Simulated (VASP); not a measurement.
# MoSeS in VASP: single point with PBEsol+D3(BJ)

Aim: the single point of MoSeS with PBEsol+D3(BJ).

Program: VASP 6.6.1. These are calculated values, not measurements. Logs are shortened: lines on timing, memory, paths and dates and some standing lists are left out, and cuts for length are marked.

## (1) The cell of the first run

The cell holds a slab with vacuum, 3 atoms: a = 3.176 Å, b = 3.176 Å, c = 24.520 Å, α = 90.00°, β = 90.00°, γ = 120.00°.

## (2) Single point, PBEsol+D3(BJ)

The input, INCAR:

```
SYSTEM = MoSeS
  PREC = Accurate
  ENCUT = 400
  EDIFF = 1E-6
  ISMEAR = 0
  SIGMA = 0.04
  LREAL = .FALSE.
  LASPH = .TRUE.
  NELM = 120
  ALGO = Normal
  ISIF = 2
  LWAVE = .FALSE.
  LCHARG = .FALSE.
  LDIPOL = .TRUE.
  IDIPOL = 3
  DIPOL = 0.5 0.5 0.615
  GGA = PS
  IVDW = 12
  NBANDS = 20
  GGA_COMPAT = .FALSE.
  NELMDL = -8
```

The input, KPOINTS:

```
Automatic mesh
0
G
  12 12 1
  0 0 0
```

The input, POSCAR:

```
MoSeS
1.0
    3.1756142013      0.0000000000      0.0000000000
   -1.5878071007      2.7501625710      0.0000000000
    0.0000000000      0.0000000000     24.5200000000
S Mo Se
1 1 1
Direct
    0.0000000000      0.0000000000      0.5506950672
    0.3333333333      0.6666666667      0.6126525817
    0.0000000000      0.0000000000      0.6822600627
```

Potentials or basis: VASP PAW PBE potentials, release 64 (S, Mo_sv, Se).

Launch:

```sh
$ cat potpaw_PBE.64/S/POTCAR potpaw_PBE.64/Mo_sv/POTCAR potpaw_PBE.64/Se/POTCAR > POTCAR
$ mpirun -np 1 vasp_std > vasp.out
```

OUTCAR:

```text
SYSTEM = MoSeS
   PREC = Accurate
   ENCUT = 400
   EDIFF = 1E-6
   ISMEAR = 0
   LREAL = .FALSE.
   LASPH = .TRUE.
   NELM = 120
   ISIF = 2
   GGA = PS
   IVDW = 12
   NELMDL = -8
 IVDW          = 12

 ion  position               nearest neighbor table
   1  0.000  0.000  0.551-   2 2.38   2 2.38   2 2.38
   2  0.333  0.667  0.613-   1 2.38   1 2.38   1 2.38   3 2.50   3 2.50   3 2.50
   3  0.000  0.000  0.682-   2 2.50   2 2.50   2 2.50

  LATTYP: Found a hexagonal cell.
 ALAT       =     3.1756142013
 C/A-ratio  =     7.7213409582

  Lattice vectors:

 A1 = (   3.1756142013,   0.0000000000,   0.0000000000)
 A2 = (  -1.5878071007,   2.7501625710,   0.0000000000)
 A3 = (   0.0000000000,   0.0000000000,  24.5200000000)

Analysis of symmetry for initial positions (statically):
=====================================================================
 Subroutine PRICEL returns:
 Original cell was already a primitive cell.

 Routine SETGRP: Setting up the symmetry group for a
 hexagonal supercell.

 Subroutine GETGRP returns: Found  6 space group operations
 (whereof  6 operations were pure point group operations)
 out of a pool of 24 trial point group operations.

The static configuration has the point symmetry C_3v.

Analysis of symmetry for dynamics (positions and initial velocities):
=====================================================================
 Subroutine PRICEL returns:
 Original cell was already a primitive cell.

 Routine SETGRP: Setting up the symmetry group for a
 hexagonal supercell.

 Subroutine GETGRP returns: Found  6 space group operations
 (whereof  6 operations were pure point group operations)
 out of a pool of 24 trial point group operations.

The dynamic configuration has the point symmetry C_3v.

 Subroutine INISYM returns: Found  6 space group operations
 (whereof  6 operations are pure point group operations),
 and found     1 'primitive' translations

----------------------------------------------------------------------------------------

                                     Primitive cell

  volume of cell :     214.1443

  direct lattice vectors                    reciprocal lattice vectors
     3.175614201  0.000000000  0.000000000     0.314899713  0.181807434  0.000000000
    -1.587807101  2.750162571  0.000000000     0.000000000  0.363614868  0.000000000
     0.000000000  0.000000000 24.520000000     0.000000000  0.000000000  0.040783034

  length of vectors
     3.175614201  3.175614201 24.520000000     0.363614868  0.363614868  0.040783034

  position of ions in fractional coordinates (direct lattice)
     0.000000000  0.000000000  0.550695067
     0.333333333  0.666666667  0.612652582
     0.000000000  0.000000000  0.682260063

  ion indices of the primitive-cell ions
   primitive index   ion index
                 1           1
                 2           2
                 3           3

----------------------------------------------------------------------------------------

 KPOINTS: Automatic mesh

Automatic generation of k-mesh.
 Grid dimensions read from file:
 generate k-points for:   12   12    1

 Generating k-lattice:

  Cartesian coordinates                     Fractional coordinates (reciprocal lattice)
     0.026241643  0.015150619  0.000000000     0.083333333  0.000000000  0.000000000
     0.000000000  0.030301239  0.000000000     0.000000000  0.083333333  0.000000000
     0.000000000  0.000000000  0.040783034     0.000000000  0.000000000  1.000000000

  Length of vectors
     0.030301239  0.030301239  0.040783034

  Shift w.r.t. Gamma in fractional coordinates (k-lattice)
     0.000000000  0.000000000  0.000000000

 Subroutine IBZKPT returns following result:
 ===========================================

 Found     19 irreducible k-points:

 Following reciprocal coordinates:
            Coordinates               Weight
  0.000000  0.000000  0.000000      1.000000
  0.083333  0.000000  0.000000      6.000000
  0.166667  0.000000  0.000000      6.000000
  0.250000  0.000000  0.000000      6.000000
  0.333333  0.000000  0.000000      6.000000
  0.416667  0.000000  0.000000      6.000000
[... 11 lines left out ...]
  0.333333  0.250000  0.000000     12.000000
  0.333333  0.333333  0.000000      2.000000
   k-points           NKPTS =     19   k-points in BZ     NKDIM =     19   number of bands    NBANDS=     20
   number of dos      NEDOS =    301   number of ions     NIONS =      3
   total plane-waves  NPLWV =  92160
   dimension x,y,z NGX =    24 NGY =   24 NGZ =  160
   dimension x,y,z NGXF=    48 NGYF=   48 NGZF=  320
   ions per type =               1   1   1
   NGX,Y,Z   is equivalent  to a cutoff of  12.56, 12.56, 10.85 a.u.
   NGXF,Y,Z  is equivalent  to a cutoff of  25.13, 25.13, 21.70 a.u.
 SYSTEM =  MoSeS
   PREC   = accura    normal or accurate (medium, high low for compatibility)
   ISTART =      0    job   : 0-new  1-cont  2-samecut
   ICHARG =      2    charge: 1-file 2-atom 10-const
   ISPIN  =      1    spin polarized calculation?
   LNONCOLLINEAR =      F non collinear calculations
   LSORBIT =      F    spin-orbit coupling
   LASPH  =      T    aspherical Exc in radial PAW
   ENCUT  =  400.0 eV  29.40 Ry    5.42 a.u.   5.18  5.18 39.99*2*pi/ulx,y,z
   NELM   =    120;   NELMIN=  2; NELMDL= -8     # of ELM steps
   EDIFF  = 0.1E-05   stopping-criterion for ELM
   LREAL  =      F    real-space projection
   EDIFFG = 0.1E-04   stopping-criterion for IOM
   NSW    =      0    number of steps for IOM
   IBRION =     -1    ionic relax: 0-MD 1-quasi-New 2-CG
   NFREE  =      0    steps in history (QN), initial steepest desc. (CG)
   ISIF   =      2    stress and relaxation
   ISYM   =      2    0-nonsym 1-usesym 2-fastsym
   POTIM  = 0.5000    time-step for ionic-motion
   TEBEG  =    0.0;   TEEND  =   0.0 temperature during run
   PSTRESS=    0.0 pullay stress
   NELECT =      26.0000    total number of electrons
   NUPDOWN=      -1.0000    fix difference up-down
   EMIN   =  10.00;   EMAX   =-10.00  energy-range for DOS
   EFERMI =   0.00;   METHOD = LEGACY
   ISMEAR =     0;   SIGMA  =   0.04  broadening in eV -4-tet -1-fermi 0-gaus
   EFERMI_NEDOS =   21; number of points for ismear=-14 and -15
   IALGO  =     38    algorithm
   IMIX   =      4    mixing-type and parameters
     AMIX     =   0.40;   BMIX     =  1.00
     AMIX_MAG =   1.60;   BMIX_MAG =  1.00
  volume/ion in A,a.u.               =      71.38       481.71
  Fermi-wavevector in a.u.,A,eV,Ry     =   0.810644  1.531896  8.940993  0.657144
  Thomas-Fermi vector in A             =   1.919858
   LORBIT       =      0    0 simple, 1 ext, 2 COOP (PROOUT), +10 PAW based schemes
   GGA     = PS    functional components
   LHFCALC =     F    Hartree Fock is set to
   AEXX    =    0.0000 exact exchange contribution
   IVDW    =    12    specifies the selected vdW correction
   LEPSILON=     F    determine dielectric tensor
   LRPA    =     F    only Hartree local field effects (RPA)
 non-spin polarized calculation
 Gauss-broadening in eV      SIGMA  =   0.04
  energy-cutoff  :      400.00
  volume of cell :      214.14
 maximum number of plane-waves:      3918
 NGX is ok and might be reduce to    24
   NGX = 11   NGY = 11   NGZ = 79

 dipolmoment           0.000000      0.000000      0.000016 electrons x Angstroem

 number of electron      26.0000002 magnetization

 dipolmoment           0.000000      0.000000     -0.034826 electrons x Angstroem

 Free energy of the ion-electron system (eV)
  ---------------------------------------------------
  ext. energy  EPLUGINS =         0.00000000
  ---------------------------------------------------
  free energy    TOTEN  =       -22.47072288 eV

  energy without entropy =      -22.47072288  energy(sigma->0) =      -22.47072288

 E-fermi :  -2.2734     XC(G=0):  -3.2661

 val. band max:       -2.4754827607   @ k =   0.3333   0.3333   0.0000
 cond. band min:      -0.7432379457   @ k =   0.1667   0.1667   0.0000
 fundamental gap:      1.7322448150
 Fermi energy:        -2.2733560938

 k-point     1 :       0.0000    0.0000    0.0000
  band No.  band energies     occupation
      1     -63.0985      2.00000
      2     -37.3391      2.00000
      3     -37.0644      2.00000
      4     -37.0644      2.00000
      5     -16.9431      2.00000
      6     -15.5608      2.00000
[... 12 lines left out ...]
     19       3.1835      0.00000
     20       3.1890      0.00000

 k-point     2 :       0.0833    0.0000    0.0000
  band No.  band energies     occupation
      1     -63.0958      2.00000
      2     -37.3338      2.00000
      3     -37.0910      2.00000
      4     -37.0704      2.00000
      5     -16.8347      2.00000
      6     -15.5071      2.00000
[... 12 lines left out ...]
     19       3.3256      0.00000
     20       3.3640      0.00000

 k-point     3 :       0.1667    0.0000    0.0000
  band No.  band energies     occupation
      1     -63.0886      2.00000
      2     -37.3190      2.00000
      3     -37.1636      2.00000
      4     -37.0869      2.00000
      5     -16.5242      2.00000
      6     -15.3545      2.00000
[... 12 lines left out ...]
     19       3.7345      0.00000
     20       3.7796      0.00000

 k-point     4 :       0.2500    0.0000    0.0000
  band No.  band energies     occupation
      1     -63.0787      2.00000
      2     -37.2986      2.00000
      3     -37.2615      2.00000
      4     -37.1094      2.00000
      5     -16.0574      2.00000
      6     -15.1287      2.00000
[... 314 lines left out ...]
 k-point    18 :       0.3333    0.2500    0.0000
  band No.  band energies     occupation
      1     -63.0552      2.00000
      2     -37.3862      2.00000
      3     -37.2669      2.00000
      4     -37.2502      2.00000
      5     -14.6714      2.00000
      6     -14.4315      2.00000
[... 12 lines left out ...]
     19       5.5331      0.00000
     20       6.6323      0.00000

 k-point    19 :       0.3333    0.3333    0.0000
  band No.  band energies     occupation
      1     -63.0539      2.00000
      2     -37.3571      2.00000
      3     -37.3120      2.00000
      4     -37.2475      2.00000
      5     -14.5854      2.00000
      6     -14.3743      2.00000
[... 12 lines left out ...]
     19       4.7227      0.00000
     20       7.0102      0.00000

------------------------ aborting loop because EDIFF is reached ----------------------------------------

 vacuum level on the upper side and lower side of the slab       (xc-potential included)        -0.360         0.344

 Edisp (eV)   -0.81181

 E8    (eV) :    -0.5436

  FORCE on cell =-STRESS in cart. coord.  units (eV):
  Direction    XX          YY          ZZ          XY          YZ          ZX
  --------------------------------------------------------------------------------------
  -------------------------------------------------------------------------------------
  Total       0.06448     0.06448     0.25395    -0.00000    -0.00000    -0.00000
  in kB       0.48244     0.48244     1.89996    -0.00000    -0.00000    -0.00000
  external pressure =        0.95 kB  Pullay stress =        0.00 kB

 VOLUME and BASIS-vectors are now :
 -----------------------------------------------------------------------------
  energy-cutoff  :      400.00
  volume of cell :      214.14
      direct lattice vectors                 reciprocal lattice vectors
     3.175614201  0.000000000  0.000000000     0.314899713  0.181807434  0.000000000
    -1.587807101  2.750162571  0.000000000     0.000000000  0.363614868  0.000000000
     0.000000000  0.000000000 24.520000000     0.000000000  0.000000000  0.040783034

 POSITION                                       TOTAL-FORCE (eV/Angst)
 -----------------------------------------------------------------------------------
      0.00000      0.00000     13.50304        -0.000000      0.000000     -0.210872
     -0.00000      1.83344     15.02224        -0.000000     -0.000000      0.180518
      0.00000      0.00000     16.72902         0.000000     -0.000000      0.030354
 -----------------------------------------------------------------------------------
    total drift:                                0.000000     -0.000000     -0.000140

  FREE ENERGIE OF THE ION-ELECTRON SYSTEM (eV)
  ---------------------------------------------------
  free  energy   TOTEN  =       -23.2825328052 eV

  energy  without entropy=      -23.2825328052  energy(sigma->0) =      -23.28253281

 vacuum level on the upper side and lower side of the slab         2.806         3.528
```

Run time: 3 min. Hardware: 1 thread of Intel Xeon (Emerald Rapids), shared host; peak memory 0.3 GiB.

Results:

```
Free energy                : -23.2825 eV
Largest force              : 0.211 eV/Å
Band gap on the k mesh     : 1.73 eV (least direct gap 1.79 eV)
Dispersion energy per atom : -0.271 eV
```

Forces in eV/Å, atoms in the order of the input:
```
S    0.000  0.000 -0.211
Mo   0.000  0.000  0.181
Se   0.000  0.000  0.030
```

Caveat: the PAW data sets were made with another functional, which shifts forces and pressure a little.
